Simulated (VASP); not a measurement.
# Zr3H (Cmcm) in VASP: single point with PBE

Aim: the single point of Zr3H with PBE.

Program: VASP 6.6.1. These are calculated values, not measurements. Logs are shortened: lines on timing, memory, paths and dates and some standing lists are left out, and cuts for length are marked.

## (1) The cell of the first run

It takes space group Cmcm (No. 63, orthorhombic). The conventional cell has a = 3.054 Å, b = 10.561 Å, c = 8.824 Å, α = 90.00°, β = 90.00°, γ = 90.00°. Within 3.5 Å of Zr (site symmetry m2m) lie 3 H at 2.37 to 3.47 Å and 12 Zr at 3.05 to 3.32 Å. Zr (site symmetry m) has 3 H at 2.35 to 3.37 Å and 11 Zr at 2.94 to 3.37 Å within 3.4 Å. H (site symmetry m2m) has 6 Zr at 2.35 to 2.37 Å and 2 H at 3.05 Å within 3.1 Å.

## (2) Single point, PBE

The input, INCAR:

```
PREC = Accurate
ENCUT = 520
EDIFF = 1E-7
ISMEAR = 0
SIGMA = 0.2
LREAL = False
LASPH = True
NELM = 100
ALGO = Normal
ISIF = 2
LWAVE = False
LCHARG = False
GGA = PE
NBANDS = 47
```

The input, KPOINTS:

```
Automatic mesh
0
Gamma
  5 5 2
```

The input, POSCAR:

```
Zr3H
1.0
    1.5269701498     -5.2803199143      0.0000000000
    1.5269701498      5.2803199143      0.0000000000
    0.0000000000      0.0000000000      8.8239060345
Zr H
6 2
Direct
    0.3839451639      0.6160548361      0.2500000000
    0.1233823260      0.8766176740      0.4229573035
    0.1233823260      0.8766176740      0.0770426965
    0.6160548361      0.3839451639      0.7500000000
    0.8766176740      0.1233823260      0.5770426965
    0.8766176740      0.1233823260      0.9229573035
    0.7122316049      0.2877683951      0.2500000000
    0.2877683951      0.7122316049      0.7500000000
```

Potentials or basis: VASP PAW PBE potentials, release 64 (Zr_sv, H).

Run with:

```console
> cat potpaw_PBE.64/Zr_sv/POTCAR potpaw_PBE.64/H/POTCAR > POTCAR
> mpirun -np 1 vasp_std > vasp.out
```

OUTCAR:

```text
PREC = Accurate
   ENCUT = 520
   EDIFF = 1E-7
   ISMEAR = 0
   LREAL = False
   LASPH = True
   NELM = 100
   ISIF = 2
   GGA = PE

 ion  position               nearest neighbor table
   1  0.384  0.616  0.250-   7 2.37   7 2.37   3 3.15   2 3.15   5 3.27   5 3.27   6 3.27   6 3.27
                             3 3.32   3 3.32   2 3.32   2 3.32
   2  0.123  0.877  0.423-   7 2.35   7 2.35   5 2.94   3 3.05   1 3.15   4 3.27   4 3.27   1 3.32
                             1 3.32   5 3.37   5 3.37
   3  0.123  0.877  0.077-   7 2.35   7 2.35   6 2.94   2 3.05   1 3.15   4 3.27   4 3.27   1 3.32
                             1 3.32   6 3.37   6 3.37
   4  0.616  0.384  0.750-   8 2.37   8 2.37   6 3.15   5 3.15   2 3.27   2 3.27   3 3.27   3 3.27
                             6 3.32   5 3.32   5 3.32   6 3.32
   5  0.877  0.123  0.577-   8 2.35   8 2.35   2 2.94   6 3.05   4 3.15   1 3.27   1 3.27   4 3.32
                             4 3.32   2 3.37   2 3.37
   6  0.877  0.123  0.923-   8 2.35   8 2.35   3 2.94   5 3.05   4 3.15   1 3.27   1 3.27   4 3.32
                             4 3.32   3 3.37   3 3.37
   7  0.712  0.288  0.250-   2 2.35   3 2.35   2 2.35   3 2.35   1 2.37   1 2.37
   8  0.288  0.712  0.750-   5 2.35   6 2.35   5 2.35   6 2.35   4 2.37   4 2.37

  LATTYP: Found a base centered orthorhombic cell.
 ALAT       =     3.0539402996
 B/A-ratio  =     3.4580374181
 C/A-ratio  =     2.8893511886

  Lattice vectors:

 A1 = (   1.5269701498,  -5.2803199143,   0.0000000000)
 A2 = (   1.5269701498,   5.2803199143,   0.0000000000)
 A3 = (   0.0000000000,   0.0000000000,   8.8239060345)

Analysis of symmetry for initial positions (statically):
=====================================================================
 Subroutine PRICEL returns:
 Original cell was already a primitive cell.

 Routine SETGRP: Setting up the symmetry group for a
 base centered orthorhombic supercell.

 Subroutine GETGRP returns: Found  8 space group operations
 (whereof  4 operations were pure point group operations)
 out of a pool of  8 trial point group operations.

The static configuration has the point symmetry C_2h.
 The point group associated with its full space group is D_2h.

Analysis of symmetry for dynamics (positions and initial velocities):
=====================================================================
 Subroutine PRICEL returns:
 Original cell was already a primitive cell.

 Routine SETGRP: Setting up the symmetry group for a
 base centered orthorhombic supercell.

 Subroutine GETGRP returns: Found  8 space group operations
 (whereof  4 operations were pure point group operations)
 out of a pool of  8 trial point group operations.

The dynamic configuration has the point symmetry C_2h.
 The point group associated with its full space group is D_2h.

 Subroutine INISYM returns: Found  8 space group operations
 (whereof  4 operations are pure point group operations),
 and found     1 'primitive' translations

----------------------------------------------------------------------------------------

                                     Primitive cell

  volume of cell :     142.2924

  direct lattice vectors                    reciprocal lattice vectors
     1.526970150 -5.280319914  0.000000000     0.327445825 -0.094691232  0.000000000
     1.526970150  5.280319914  0.000000000     0.327445825  0.094691232  0.000000000
     0.000000000  0.000000000  8.823906035     0.000000000  0.000000000  0.113328496

  length of vectors
     5.496673197  5.496673197  8.823906035     0.340862432  0.340862432  0.113328496

  position of ions in fractional coordinates (direct lattice)
     0.383945164  0.616054836  0.250000000
     0.123382326  0.876617674  0.422957303
     0.123382326  0.876617674  0.077042697
     0.616054836  0.383945164  0.750000000
     0.876617674  0.123382326  0.577042697
     0.876617674  0.123382326  0.922957303
     0.712231605  0.287768395  0.250000000
     0.287768395  0.712231605  0.750000000

  ion indices of the primitive-cell ions
   primitive index   ion index
                 1           1
                 2           2
                 3           3
                 4           4
                 5           5
                 6           6
                 7           7
                 8           8

----------------------------------------------------------------------------------------

 KPOINTS: Automatic mesh

Automatic generation of k-mesh.
 Grid dimensions read from file:
 generate k-points for:    5    5    2

 Generating k-lattice:

  Cartesian coordinates                     Fractional coordinates (reciprocal lattice)
     0.065489165 -0.018938246  0.000000000     0.200000000 -0.000000000  0.000000000
     0.065489165  0.018938246  0.000000000    -0.000000000  0.200000000  0.000000000
     0.000000000  0.000000000  0.056664248     0.000000000  0.000000000  0.500000000

  Length of vectors
     0.068172486  0.068172486  0.056664248

  Shift w.r.t. Gamma in fractional coordinates (k-lattice)
     0.000000000  0.000000000  0.000000000

 Subroutine IBZKPT returns following result:
 ===========================================

 Found     18 irreducible k-points:

 Following reciprocal coordinates:
            Coordinates               Weight
  0.000000  0.000000  0.000000      1.000000
  0.200000  0.000000  0.000000      4.000000
  0.400000 -0.000000  0.000000      4.000000
  0.200000  0.200000  0.000000      2.000000
  0.400000  0.200000  0.000000      4.000000
 -0.400000  0.200000  0.000000      4.000000
[... 10 lines left out ...]
  0.400000  0.400000  0.500000      2.000000
 -0.400000  0.400000  0.500000      2.000000
   k-points           NKPTS =     18   k-points in BZ     NKDIM =     18   number of bands    NBANDS=     47
   number of dos      NEDOS =    301   number of ions     NIONS =      8
   total plane-waves  NPLWV = 123480
   dimension x,y,z NGX =    42 NGY =   42 NGZ =   70
   dimension x,y,z NGXF=    84 NGYF=   84 NGZF=  140
   ions per type =               6   2
   NGX,Y,Z   is equivalent  to a cutoff of  12.70, 12.70, 13.19 a.u.
   NGXF,Y,Z  is equivalent  to a cutoff of  25.41, 25.41, 26.38 a.u.
 SYSTEM =  unknown system
   PREC   = accura    normal or accurate (medium, high low for compatibility)
   ISTART =      0    job   : 0-new  1-cont  2-samecut
   ICHARG =      2    charge: 1-file 2-atom 10-const
   ISPIN  =      1    spin polarized calculation?
   LNONCOLLINEAR =      F non collinear calculations
   LSORBIT =      F    spin-orbit coupling
   LASPH  =      T    aspherical Exc in radial PAW
   ENCUT  =  520.0 eV  38.22 Ry    6.18 a.u.  10.22 10.22 16.41*2*pi/ulx,y,z
   NELM   =    100;   NELMIN=  2; NELMDL= -5     # of ELM steps
   EDIFF  = 0.1E-06   stopping-criterion for ELM
   LREAL  =      F    real-space projection
   EDIFFG = 0.1E-05   stopping-criterion for IOM
   NSW    =      0    number of steps for IOM
   IBRION =     -1    ionic relax: 0-MD 1-quasi-New 2-CG
   NFREE  =      0    steps in history (QN), initial steepest desc. (CG)
   ISIF   =      2    stress and relaxation
   ISYM   =      2    0-nonsym 1-usesym 2-fastsym
   POTIM  = 0.5000    time-step for ionic-motion
   TEBEG  =    0.0;   TEEND  =   0.0 temperature during run
   PSTRESS=    0.0 pullay stress
   NELECT =      74.0000    total number of electrons
   NUPDOWN=      -1.0000    fix difference up-down
   EMIN   =  10.00;   EMAX   =-10.00  energy-range for DOS
   EFERMI =   0.00;   METHOD = LEGACY
   ISMEAR =     0;   SIGMA  =   0.20  broadening in eV -4-tet -1-fermi 0-gaus
   EFERMI_NEDOS =   21; number of points for ismear=-14 and -15
   IALGO  =     38    algorithm
   IMIX   =      4    mixing-type and parameters
     AMIX     =   0.40;   BMIX     =  1.00
     AMIX_MAG =   1.60;   BMIX_MAG =  1.00
  volume/ion in A,a.u.               =      17.79       120.03
  Fermi-wavevector in a.u.,A,eV,Ry     =   1.316512  2.487847 23.581673  1.733204
  Thomas-Fermi vector in A             =   2.446619
   LORBIT       =      0    0 simple, 1 ext, 2 COOP (PROOUT), +10 PAW based schemes
   GGA     = PE    functional components
   LHFCALC =     F    Hartree Fock is set to
   AEXX    =    0.0000 exact exchange contribution
   IVDW    =     0    specifies the selected vdW correction
   LEPSILON=     F    determine dielectric tensor
   LRPA    =     F    only Hartree local field effects (RPA)
 non-spin polarized calculation
 Gauss-broadening in eV      SIGMA  =   0.20
  energy-cutoff  :      520.00
  volume of cell :      142.29
 maximum number of plane-waves:      3864
 NGX is ok and might be reduce to    42

 number of electron      74.0000001 magnetization

 Free energy of the ion-electron system (eV)
  ---------------------------------------------------
  ext. energy  EPLUGINS =         0.00000000
  ---------------------------------------------------
  free energy    TOTEN  =       -58.27716765 eV

  energy without entropy =      -58.08305505  energy(sigma->0) =      -58.18011135

 E-fermi :   8.7791     XC(G=0): -11.1721

 val. band max:        8.7685483578   @ k =  -0.2000   0.2000   0.5000
 cond. band min:       8.7856104582   @ k =  -0.4000   0.2000   0.5000
 fundamental gap:      0.0170621004
 Fermi energy:         8.7791077915

 k-point     1 :       0.0000    0.0000    0.0000
  band No.  band energies     occupation
      1     -39.8095      2.00000
      2     -39.7403      2.00000
      3     -39.7023      2.00000
      4     -39.6719      2.00000
      5     -39.6541      2.00000
      6     -39.6139      2.00000
[... 39 lines left out ...]
     46      10.9624      0.00000
     47      10.9915      0.00000

 k-point     2 :       0.2000    0.0000    0.0000
  band No.  band energies     occupation
      1     -39.7681      2.00000
      2     -39.7119      2.00000
      3     -39.6702      2.00000
      4     -39.6535      2.00000
      5     -39.6295      2.00000
      6     -39.5902      2.00000
[... 792 lines left out ...]
 k-point    18 :      -0.4000    0.4000    0.5000
  band No.  band energies     occupation
      1     -39.7513      2.00000
      2     -39.7513      2.00000
      3     -39.7020      2.00000
      4     -39.7020      2.00000
      5     -39.6435      2.00000
      6     -39.6435      2.00000
[... 39 lines left out ...]
     46      10.9474      0.00000
     47      11.9358      0.00000

------------------------ aborting loop because EDIFF is reached ----------------------------------------

  FORCE on cell =-STRESS in cart. coord.  units (eV):
  Direction    XX          YY          ZZ          XY          YZ          ZX
  --------------------------------------------------------------------------------------
  -------------------------------------------------------------------------------------
  Total       -0.2407603     -0.2867946      0.3466748      0.0000000     -0.0000000      0.0000000
  in kB       -2.7109015     -3.2292371      3.9034736      0.0000000     -0.0000000      0.0000000
  external PRESSURE =      -0.6788884 kB  Pullay stress =       0.0000000 kB

 VOLUME and BASIS-vectors are now :
 -----------------------------------------------------------------------------
  energy-cutoff  :      520.00
  volume of cell :      142.29
      direct lattice vectors                 reciprocal lattice vectors
     1.526970150 -5.280319914  0.000000000     0.327445825 -0.094691232  0.000000000
     1.526970150  5.280319914  0.000000000     0.327445825  0.094691232  0.000000000
     0.000000000  0.000000000  8.823906035     0.000000000  0.000000000  0.113328496

 POSITION                                       TOTAL-FORCE (eV/Angst)
 -----------------------------------------------------------------------------------
      1.52697      1.22561      2.20598         0.000000      0.047889     -0.000000
      1.52697      3.97732      3.73214         0.000000     -0.041336      0.011997
      1.52697      3.97732      0.67982         0.000000     -0.041336     -0.011997
      1.52697     -1.22561      6.61793         0.000000     -0.047889     -0.000000
      1.52697     -3.97732      5.09177         0.000000      0.041336     -0.011997
      1.52697     -3.97732      8.14409         0.000000      0.041336      0.011997
      1.52697     -2.24130      2.20598         0.000000     -0.053257     -0.000000
      1.52697      2.24130      6.61793         0.000000      0.053257     -0.000000
 -----------------------------------------------------------------------------------
    total drift:                               -0.000000      0.000000      0.000000

  FREE ENERGIE OF THE ION-ELECTRON SYSTEM (eV)
  ---------------------------------------------------
  free  energy   TOTEN  =       -58.2771676487 eV

  energy  without entropy=      -58.0830550485  energy(sigma->0) =      -58.18011135
```

Run time: 4.3 min. Hardware: 1 thread of Intel Xeon Platinum 8488C (Sapphire Rapids), shared host; peak memory 0.38 GiB.

Results:

- Free energy: -58.2772 eV
- Pressure: -0.1 GPa
- Largest force: 0.053 eV/Å
- Band gap on the k mesh: zero (bands 37 and 38 overlap by 0.52 eV)

Forces on the atoms (eV/Å):
```
Zr   0.000  0.048  0.000
Zr   0.000 -0.041  0.012
Zr   0.000 -0.041 -0.012
Zr   0.000 -0.048  0.000
Zr   0.000  0.041 -0.012
Zr   0.000  0.041  0.012
H    0.000 -0.053  0.000
H    0.000  0.053  0.000
```

Stress tensor (GPa, compression positive):
```
-0.27  0.00  0.00
 0.00 -0.32  0.00
 0.00  0.00  0.39
```

Caveat: the k points lie up to 0.43 Å⁻¹ apart, too coarse for converged energies and pressures of a metal.
